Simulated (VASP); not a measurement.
# TaBi (Imm2) in VASP: further runs, part 2 of 2

VASP 6.6.1.

## 4. Single point, PBE

INCAR reads:

```
ALGO = Fast
EDIFF = 1E-6
ENCUT = 520
GGA = PE
ISIF = 2
ISMEAR = 0
LASPH = T
LCHARG = F
LREAL = F
LWAVE = F
NBANDS = 20
NELM = 60
PREC = Accurate
SIGMA = 0.05
```

KPOINTS reads:

```
k-points
0
Gamma
  10 10 10
```

POSCAR reads:

```
TaBi
1.0
   -0.0323048247      3.2304824722      3.2304824722
    3.2304824722     -0.0323048247      3.2304824722
    3.1981776475      3.1981776475      0.0000000000
Ta Bi
1 1
Direct
    0.0000000000      0.0000000000      0.0000000000
    0.2500000000      0.2500000000      0.2500000000
```

Potentials or basis: VASP PAW PBE potentials, release 64 (Ta_pv, Bi_d).

The run is started by

```sh
$ cat potpaw_PBE.64/Ta_pv/POTCAR potpaw_PBE.64/Bi_d/POTCAR > POTCAR
$ mpirun -np 1 vasp_std > vasp.out
```

OUTCAR:

```text
EDIFF = 1E-6
   ENCUT = 520
   GGA = PE
   ISIF = 2
   ISMEAR = 0
   LASPH = T
   LREAL = F
   NELM = 60
   PREC = Accurate

 ion  position               nearest neighbor table
   1  0.000  0.000  0.000-   2 2.78   2 2.78   2 2.82   2 2.82
   2  0.250  0.250  0.250-   1 2.78   1 2.78   1 2.82   1 2.82

  LATTYP: Found a body centered orthorhombic cell.
 ALAT       =     4.5229062040
 B/A-ratio  =     1.0202020202
 C/A-ratio  =     1.4284985478

  Lattice vectors:

 A1 = (   0.0323048247,  -3.2304824722,  -3.2304824722)
[... 189 lines left out ...]
      2     -31.0431      2.00000
      3     -31.0431      2.00000
      4     -18.1753      2.00000
      5     -18.1734      2.00000
      6     -18.1715      2.00000
[... 541 lines left out ...]
     19      10.0965      0.00000
     20      12.7883      0.00000

 [... further k-points ...]
[... 5 lines left out ...]
  --------------------------------------------------------------------------------------
  -------------------------------------------------------------------------------------
  Total       -0.0280692     -0.0280692     -0.0182153      0.3659814      0.0000000      0.0000000
  in kB       -0.6670398     -0.6670398     -0.4328697      8.6972277      0.0000000      0.0000000
  external PRESSURE =      -0.5889831 kB  Pullay stress =       0.0000000 kB

 VOLUME and BASIS-vectors are now :
 -----------------------------------------------------------------------------
  energy-cutoff  :      520.00
  volume of cell :       67.42
      direct lattice vectors                 reciprocal lattice vectors
    -0.032304825  3.230482472  3.230482472    -0.153243210  0.153243210  0.154775642
     3.230482472 -0.032304825  3.230482472     0.153243210 -0.153243210  0.154775642
     3.198177648  3.198177648  0.000000000     0.156339033  0.156339033 -0.154775642

 POSITION                                       TOTAL-FORCE (eV/Angst)
 -----------------------------------------------------------------------------------
      0.00000      0.00000      0.00000         0.000000      0.000000     -0.289389
      1.59909      1.59909      1.61524        -0.000000     -0.000000      0.289389
 -----------------------------------------------------------------------------------
    total drift:                                0.000000      0.000000     -0.000249

  FREE ENERGIE OF THE ION-ELECTRON SYSTEM (eV)
  ---------------------------------------------------
  free  energy   TOTEN  =       -12.4431231956 eV

  energy  without entropy=      -12.4374927432  energy(sigma->0) =      -12.44030797
```

OSZICAR:

```text
N       E                     dE             d eps       ncg     rms          rms(c)
DAV:   1     0.240057400253E+03    0.24006E+03   -0.14108E+04  6840   0.139E+03
DAV:   2     0.257937330948E+01   -0.23748E+03   -0.23262E+03  7100   0.386E+02
DAV:   3    -0.127555678935E+02   -0.15335E+02   -0.15067E+02  8612   0.103E+02
DAV:   4    -0.132116255761E+02   -0.45606E+00   -0.45321E+00  7852   0.189E+01
DAV:   5    -0.132293699371E+02   -0.17744E-01   -0.17739E-01  9340   0.359E+00    0.774E+00
RMM:   6    -0.124404414896E+02    0.78893E+00   -0.14770E+00  8115   0.602E+00    0.282E+00
RMM:   7    -0.124511603753E+02   -0.10719E-01   -0.36096E-01  9747   0.388E+00    0.119E+00
RMM:   8    -0.124499188032E+02    0.12416E-02   -0.74369E-02  8589   0.240E+00    0.564E-01
RMM:   9    -0.124433153366E+02    0.66035E-02   -0.30389E-02  8535   0.125E+00    0.157E-01
RMM:  10    -0.124430609675E+02    0.25437E-03   -0.55167E-03  9536   0.529E-01    0.821E-02
RMM:  11    -0.124431263056E+02   -0.65338E-04   -0.98565E-04 10938   0.250E-01    0.653E-02
RMM:  12    -0.124431362196E+02   -0.99141E-05   -0.16355E-04  9645   0.125E-01    0.500E-02
RMM:  13    -0.124431226269E+02    0.13593E-04   -0.76901E-05  8620   0.975E-02    0.282E-02
RMM:  14    -0.124431223439E+02    0.28299E-06   -0.31862E-05  9041   0.411E-02    0.791E-03
RMM:  15    -0.124431231956E+02   -0.85169E-06   -0.58450E-06  8590   0.227E-02
   1 F= -.12443123E+02 E0= -.12440308E+02  d E =-.563045E-02
```

It took 6.3 min on 1 thread of AMD EPYC 7R43 (Zen 3), shared host; peak memory 0.34 GiB.

What came out:

| Property | Result |
| --- | --- |
| Free energy | -12.4431 eV |
| Pressure | -0.1 GPa |
| Largest force | 0.289 eV/Å |
| Band gap on the k mesh | zero (bands 13 and 14 overlap by 0.28 eV) |

Forces in eV/Å, atoms in the order of the input:
```
Ta   0.000  0.000 -0.289
Bi   0.000  0.000  0.289
```

Caveat: spin-orbit coupling is left out, which moves the levels of the heavy elements.

## 5. Single point, PBE

INCAR reads:

```
PREC     = Accurate       # precision mode
ENCUT    = 520            # plane-wave cutoff, eV
EDIFF    = 1E-6           # SCF threshold, eV
ISMEAR   = 0              # smearing method
SIGMA    = 0.05           # smearing width, eV
LREAL    = F              # projectors in reciprocal space
LASPH    = T              # aspherical terms in the spheres
NELM     = 60             # most SCF steps
ALGO     = Fast           # electronic algorithm
ISIF     = 2              # what is computed and relaxed
LWAVE    = F              # write WAVECAR
LCHARG   = F              # write CHGCAR
GGA      = PE             # functional
NBANDS   = 20             # bands
```

KPOINTS reads:

```
Automatic mesh
0
Gamma
  10 10 10
```

POSCAR reads:

```
TaBi
1.0
    0.0000000000      3.2789397093      3.2789397093
    3.2304824722      0.0484572371      3.2304824722
    3.2304824722      3.2304824722      0.0484572371
Ta Bi
1 1
Direct
    0.0000000000      0.0000000000      0.0000000000
    0.2500000000      0.2500000000      0.2500000000
```

The run is started by

```sh
$ cat potpaw_PBE.64/Ta_pv/POTCAR potpaw_PBE.64/Bi_d/POTCAR > POTCAR
$ mpirun -np 1 vasp_std > vasp.out
```

Wall time 6 min (1 thread of AMD EPYC 7R43 (Zen 3), shared host); peak memory 0.34 GiB.

The run converged. Its results:

- Free energy: -12.4386 eV
- Pressure: 0.0 GPa
- Largest force: 0.435 eV/Å
- Band gap on the k mesh: zero (bands 13 and 14 overlap by 0.28 eV)

Forces on the atoms (eV/Å):
```
Ta   0.435  0.000  0.000
Bi  -0.435  0.000  0.000
```

Stress tensor (GPa, compression positive):
```
 0.02  0.00  0.00
 0.00 -0.03 -1.30
 0.00 -1.30 -0.03
```

Levels at points of the mesh, in eV from the Fermi level:
| k point | band 10 | band 11 | band 12 | band 13 | band 14 | band 15 | band 16 | band 17 |
| --- | --- | --- | --- | --- | --- | --- | --- | --- |
| (0.00, 0.00, 0.00) | -2.74 | -2.70 | -2.65 | 0.07 | 0.07 | 1.01 | 5.13 | 5.17 |
| (0.50, 0.00, 0.00) | -4.33 | -2.44 | -2.38 | 0.08 | 0.23 | 0.26 | 2.66 | 2.78 |
| (0.00, 0.50, 0.00) | -4.29 | -2.45 | -2.40 | 0.07 | 0.23 | 0.27 | 2.51 | 2.62 |
| (0.50, 0.50, 0.00) | -4.59 | -1.85 | -1.85 | -0.81 | -0.14 | 0.35 | 0.93 | 0.94 |
| (0.00, 0.50, 0.50) | -4.59 | -1.89 | -1.80 | -0.81 | -0.14 | 0.35 | 0.84 | 1.05 |

Caveat: spin-orbit coupling is left out, which moves the levels of the heavy elements.

## 6. Overview

```csv
cell,gap on the mesh (eV),pressure (GPa),largest force (eV/Å)
"a = 4.569 Å, angles 60.0°, 2 atoms, atomic positions A",none,0.1,0.60
"a = 4.569 Å, angles 60.0°, 2 atoms, atomic positions B",none,-0.1,0.15
"a = 4.569, b = 4.569, c = 4.523 Å, angles 60.3, 60.3, 60.7°, 2 atoms, atomic positions C",none,-0.1,0.29
"a = 4.637, b = 4.569, c = 4.569 Å, angles 59.0, 59.5, 59.5°, 2 atoms, atomic positions C",none,0.0,0.43
```

Alike in all rows: task single point; level PBE; potentials or basis VASP PAW PBE potentials, release 64 (Ta_pv, Bi_d); no spin polarisation; k mesh 10 × 10 × 10; cutoff (eV) 520; smearing gaussian 0.05 eV.

Caveats: spin-orbit coupling is left out, which moves the levels of the heavy elements.

Absolute energies hang on the potentials; compare differences alone.
